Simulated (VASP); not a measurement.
# Be3C (P1) in VASP: single point with r2SCAN

Aim: the single point of Be3C with r2SCAN.

Program: VASP 6.6.1. These are calculated values, not measurements. Logs are shortened: lines on timing, memory, paths and dates and some standing lists are left out, and cuts for length are marked.

## Step 1: The cell of the first run

The typed cell holds 4 atoms: a = 4.278 Å, b = 4.278 Å, c = 4.278 Å, α = 137.45°, β = 137.45°, γ = 61.75°.

## Step 2: Single point, r2SCAN

File POSCAR:

```
Be3C
1.0
   -1.5523031600      1.5523031600      3.6717237300
    1.5523031600     -1.5523031600      3.6717237300
    1.5523031600      1.5523031600     -3.6717237300
Be C
3 1
Direct
    0.5555440000      0.0716470000      0.4999160000
    0.9444700000      0.4218100000      0.4913110000
    0.5068780000      0.4975450000      0.0085010000
    0.2513960000      0.7424610000      0.4890450000
```

File INCAR.step1:

```
ALGO = Normal
EDIFF = 1E-4
ENCUT = 520
GGA = PE
ISMEAR = 1
LASPH = T
LCHARG = F
LREAL = F
LWAVE = T
NBANDS = 13
NELM = 60
PREC = Accurate
SIGMA = 0.1
```

File INCAR.step2:

```
ALGO = Normal
EDIFF = 1E-7
ENCUT = 520
ISIF = 2
ISMEAR = 1
ISTART = 1
LASPH = T
LCHARG = F
LMIXTAU = T
LREAL = F
LWAVE = F
METAGGA = R2SCAN
NBANDS = 13
NELM = 60
PREC = Accurate
SIGMA = 0.1
```

File KPOINTS:

```
k-points
0
Gamma
  10 10 14
```

Potentials or basis: VASP PAW PBE potentials, release 64 (Be, C).

On the command line:

```console
> cat potpaw_PBE.64/Be/POTCAR potpaw_PBE.64/C/POTCAR > POTCAR
> cp INCAR.step1 INCAR
> mpirun -np 1 vasp_std > vasp.out
> cp INCAR.step2 INCAR
> mpirun -np 1 vasp_std > vasp.out
```

OUTCAR:

```text
EDIFF = 1E-7
   ENCUT = 520
   ISIF = 2
   ISMEAR = 1
   ISTART = 1
   LASPH = T
   LREAL = F
   METAGGA = R2SCAN
   NELM = 60
   PREC = Accurate

 ion  position               nearest neighbor table
   1  0.556  0.072  0.500-   3 1.60   3 1.65   2 2.30   2 2.37
   2  0.944  0.422  0.491-   3 1.61   3 1.62   1 2.30   1 2.37
   3  0.507  0.498  0.009-   1 1.60   2 1.61   2 1.62   1 1.65
   4  0.251  0.742  0.489-

  LATTYP: Found a body centered tetragonal cell.
 ALAT       =     3.1046063200
 C/A-ratio  =     2.3653393387

  Lattice vectors:

 A1 = (  -1.5523031600,   1.5523031600,   3.6717237300)
 A2 = (   1.5523031600,  -1.5523031600,   3.6717237300)
 A3 = (   1.5523031600,   1.5523031600,  -3.6717237300)

Analysis of symmetry for initial positions (statically):
=====================================================================
 Subroutine PRICEL returns:
 Original cell was already a primitive cell.

 Routine SETGRP: Setting up the symmetry group for a
 body centered tetragonal supercell.

 Subroutine GETGRP returns: Found  1 space group operations
 (whereof  1 operations were pure point group operations)
 out of a pool of 16 trial point group operations.

The static configuration has the point symmetry C_1 .

Analysis of symmetry for dynamics (positions and initial velocities):
=====================================================================
 Subroutine PRICEL returns:
 Original cell was already a primitive cell.

 Routine SETGRP: Setting up the symmetry group for a
 body centered tetragonal supercell.

 Subroutine GETGRP returns: Found  1 space group operations
 (whereof  1 operations were pure point group operations)
 out of a pool of 16 trial point group operations.

The dynamic configuration has the point symmetry C_1 .

 Subroutine INISYM returns: Found  1 space group operations
 (whereof  1 operations are pure point group operations),
 and found     1 'primitive' translations

----------------------------------------------------------------------------------------

                                     Primitive cell

  volume of cell :      35.3902

  direct lattice vectors                    reciprocal lattice vectors
    -1.552303160  1.552303160  3.671723730     0.000000000  0.322102031  0.136175823
     1.552303160 -1.552303160  3.671723730     0.322102031  0.000000000  0.136175823
     1.552303160  1.552303160 -3.671723730     0.322102031  0.322102031  0.000000000

  length of vectors
     4.277948732  4.277948732  4.277948732     0.349704980  0.349704980  0.455521060

  position of ions in fractional coordinates (direct lattice)
     0.555544000  0.071647000  0.499916000
     0.944470000  0.421810000  0.491311000
     0.506878000  0.497545000  0.008501000
     0.251396000  0.742461000  0.489045000

  ion indices of the primitive-cell ions
   primitive index   ion index
                 1           1
                 2           2
                 3           3
                 4           4

----------------------------------------------------------------------------------------

 KPOINTS: k-points

Automatic generation of k-mesh.
 Grid dimensions read from file:
 generate k-points for:   10   10   14

 Generating k-lattice:

  Cartesian coordinates                     Fractional coordinates (reciprocal lattice)
     0.000000000  0.032210203  0.013617582     0.100000000  0.000000000  0.000000000
     0.032210203  0.000000000  0.013617582     0.000000000  0.100000000  0.000000000
     0.023007288  0.023007288  0.000000000     0.000000000  0.000000000  0.071428571

  Length of vectors
     0.034970498  0.034970498  0.032537219

  Shift w.r.t. Gamma in fractional coordinates (k-lattice)
     0.000000000  0.000000000  0.000000000

 -----------------------------------------------------------------------------
|                                                                             |
|           W    W    AA    RRRRR   N    N  II  N    N   GGGG   !!!           |
|           W    W   A  A   R    R  NN   N  II  NN   N  G    G  !!!           |
|           W    W  A    A  R    R  N N  N  II  N N  N  G       !!!           |
|           W WW W  AAAAAA  RRRRR   N  N N  II  N  N N  G  GGG   !            |
|           WW  WW  A    A  R   R   N   NN  II  N   NN  G    G                |
|           W    W  A    A  R    R  N    N  II  N    N   GGGG   !!!           |
|                                                                             |
|     Your reciprocal lattice and k-lattice belong to different lattice       |
|     classes:                                                                |
|                                                                             |
|        The reciprocal lattice is body-centered tetragonal,                  |
|        whereas your k-lattice is base-centered monoclinic.                  |
|                                                                             |
|     Results are often still useful ...                                      |
|                                                                             |
 -----------------------------------------------------------------------------

 WARNING: IBZKPT: internal override: KBLOWUP is changed to .FALSE.
      ... skipping the blow-up phase ...

 Subroutine IBZKPT returns following result:
 ===========================================

 Found    704 irreducible k-points:

 Following reciprocal coordinates:
            Coordinates               Weight
  0.000000  0.000000  0.000000      1.000000
  0.100000  0.000000 -0.000000      2.000000
  0.200000  0.000000 -0.000000      2.000000
  0.300000  0.000000  0.000000      2.000000
  0.400000  0.000000  0.000000      2.000000
  0.500000  0.000000  0.000000      1.000000
[... 16 lines left out ...]
 -0.400000  0.200000  0.000000      2.000000
 -0.300000  0.200000  0.000000      2.000000
 [... further k-points ...]
   k-points           NKPTS =    704   k-points in BZ     NKDIM =    704   number of bands    NBANDS=     13
   number of dos      NEDOS =    301   number of ions     NIONS =      4
   total plane-waves  NPLWV =  32768
   dimension x,y,z NGX =    32 NGY =   32 NGZ =   32
   dimension x,y,z NGXF=    64 NGYF=   64 NGZF=   64
   ions per type =               3   1
   NGX,Y,Z   is equivalent  to a cutoff of  12.44, 12.44, 12.44 a.u.
   NGXF,Y,Z  is equivalent  to a cutoff of  24.87, 24.87, 24.87 a.u.
 SYSTEM =  unknown system
   PREC   = accura    normal or accurate (medium, high low for compatibility)
   ISTART =      1    job   : 0-new  1-cont  2-samecut
   ICHARG =      0    charge: 1-file 2-atom 10-const
   ISPIN  =      1    spin polarized calculation?
   LNONCOLLINEAR =      F non collinear calculations
   LSORBIT =      F    spin-orbit coupling
   LASPH  =      T    aspherical Exc in radial PAW
   ENCUT  =  520.0 eV  38.22 Ry    6.18 a.u.   7.95  7.95  7.95*2*pi/ulx,y,z
   NELM   =     60;   NELMIN=  2; NELMDL=  0     # of ELM steps
   EDIFF  = 0.1E-06   stopping-criterion for ELM
   LREAL  =      F    real-space projection
   EDIFFG = 0.1E-05   stopping-criterion for IOM
   NSW    =      0    number of steps for IOM
   IBRION =     -1    ionic relax: 0-MD 1-quasi-New 2-CG
   NFREE  =      0    steps in history (QN), initial steepest desc. (CG)
   ISIF   =      2    stress and relaxation
   ISYM   =      2    0-nonsym 1-usesym 2-fastsym
   POTIM  = 0.5000    time-step for ionic-motion
   TEBEG  =    0.0;   TEEND  =   0.0 temperature during run
   PSTRESS=    0.0 pullay stress
   NELECT =      10.0000    total number of electrons
   NUPDOWN=      -1.0000    fix difference up-down
   EMIN   =  10.00;   EMAX   =-10.00  energy-range for DOS
   EFERMI =   0.00;   METHOD = LEGACY
   ISMEAR =     1;   SIGMA  =   0.10  broadening in eV -4-tet -1-fermi 0-gaus
   EFERMI_NEDOS =   21; number of points for ismear=-14 and -15
   IALGO  =     38    algorithm
   IMIX   =      4    mixing-type and parameters
     AMIX     =   0.40;   BMIX     =  1.00
     AMIX_MAG =   1.60;   BMIX_MAG =  1.00
  volume/ion in A,a.u.               =       8.85        59.71
  Fermi-wavevector in a.u.,A,eV,Ry     =   1.074271  2.030078 15.701912  1.154058
  Thomas-Fermi vector in A             =   2.210094
   LORBIT       =      0    0 simple, 1 ext, 2 COOP (PROOUT), +10 PAW based schemes
   METAGGA = R2SCAN    functional components
   LHFCALC =     F    Hartree Fock is set to
   AEXX    =    0.0000 exact exchange contribution
   IVDW    =     0    specifies the selected vdW correction
   LEPSILON=     F    determine dielectric tensor
   LRPA    =     F    only Hartree local field effects (RPA)
 non-spin polarized calculation
 Methfessel and Paxton  Order N= 1 SIGMA  =   0.10
  energy-cutoff  :      520.00
  volume of cell :       35.39
 maximum number of plane-waves:       972
   NGX = 15   NGY = 15   NGZ = 15

 number of electron      10.0000000 magnetization

 Free energy of the ion-electron system (eV)
  ---------------------------------------------------
  ext. energy  EPLUGINS =         0.00000000
  ---------------------------------------------------
  free energy    TOTEN  =       -11.74790752 eV

  energy without entropy =      -11.74739615  energy(sigma->0) =      -11.74773706

 E-fermi :   4.9279     XC(G=0): -11.0061

 val. band max:        4.9276666116   @ k =   0.0000   0.0000   0.0714
 cond. band min:       4.9291303818   @ k =   0.4000   0.3000   0.4286
 fundamental gap:      0.0014637702
 Fermi energy:         4.9279014414

 k-point     1 :       0.0000    0.0000    0.0000
  band No.  band energies     occupation
      1      -8.1661      2.00000
      2       0.7117      2.00000
      3       1.8792      2.00000
      4       4.2634      2.00000
      5       4.3441      2.00000
      6       5.3696     -0.00000
      7       5.3989     -0.00000
      8       8.4598      0.00000
      9      11.1233      0.00000
     10      15.3377      0.00000
     11      15.6786      0.00000
     12      16.2513      0.00000
     13      16.5314      0.00000
[... 353 lines left out ...]
 k-point    24 :      -0.3000    0.2000    0.0000
  band No.  band energies     occupation
      1      -6.8230      2.00000
      2       0.1469      2.00000
      3       1.1261      2.00000
      4       2.7232      2.00000
      5       3.6141      2.00000
      6       4.3117      2.00000
      7       5.9935     -0.00000
      8       9.0090      0.00000
      9      11.2668      0.00000
     10      11.8846      0.00000
     11      15.6500      0.00000
     12      17.9528      0.00000
     13      19.6292      0.00000

 [... further k-points ...]
[... 5 lines left out ...]
  --------------------------------------------------------------------------------------
  -------------------------------------------------------------------------------------
  Total       13.1446000     14.3060094     -7.4952484     -0.0321870     -0.3387989     -0.3265716
  in kB      595.0793587    647.6584211   -339.3231888     -1.4571648    -15.3380276    -14.7844751
  external PRESSURE =     301.1381970 kB  Pullay stress =       0.0000000 kB

 VOLUME and BASIS-vectors are now :
 -----------------------------------------------------------------------------
  energy-cutoff  :      520.00
  volume of cell :       35.39
      direct lattice vectors                 reciprocal lattice vectors
    -1.552303160  1.552303160  3.671723730     0.000000000  0.322102031  0.136175823
     1.552303160 -1.552303160  3.671723730     0.322102031  0.000000000  0.136175823
     1.552303160  1.552303160 -3.671723730     0.322102031  0.322102031  0.000000000

 POSITION                                       TOTAL-FORCE (eV/Angst)
 -----------------------------------------------------------------------------------
      0.02487      1.52718      0.46732        -0.919057     -0.320652      2.300332
     -0.04866      1.57399      3.21264        -0.297236      0.305972     -2.202425
     -0.00129      0.02768      3.65675         1.260451     -0.008384     -0.422485
      1.52143     -0.00314      1.85353        -0.044159      0.023064      0.324578
 -----------------------------------------------------------------------------------
    total drift:                               -0.000006      0.000003      0.000029

  FREE ENERGIE OF THE ION-ELECTRON SYSTEM (eV)
  ---------------------------------------------------
  free  energy   TOTEN  =       -11.7479075191 eV

  energy  without entropy=      -11.7473961491  energy(sigma->0) =      -11.74773706
```

Wall time 18 min (1 thread of Intel Xeon Platinum 8488C (Sapphire Rapids), shared host); peak memory 0.41 GiB.

Results:

- Free energy: -11.7479 eV
- Pressure: 30.1 GPa
- Largest force: 2.498 eV/Å
- Band gap on the k mesh: zero (bands 5 and 6 overlap by 3.65 eV)

Forces on the atoms (eV/Å):
```
Be  -0.919 -0.321  2.300
Be  -0.297  0.306 -2.202
Be   1.260 -0.008 -0.422
C   -0.044  0.023  0.325
```

Caveat: the stress differs along the axes, from -34 to 65 GPa; the PAW data sets were made with another functional, which shifts forces and pressure a little.
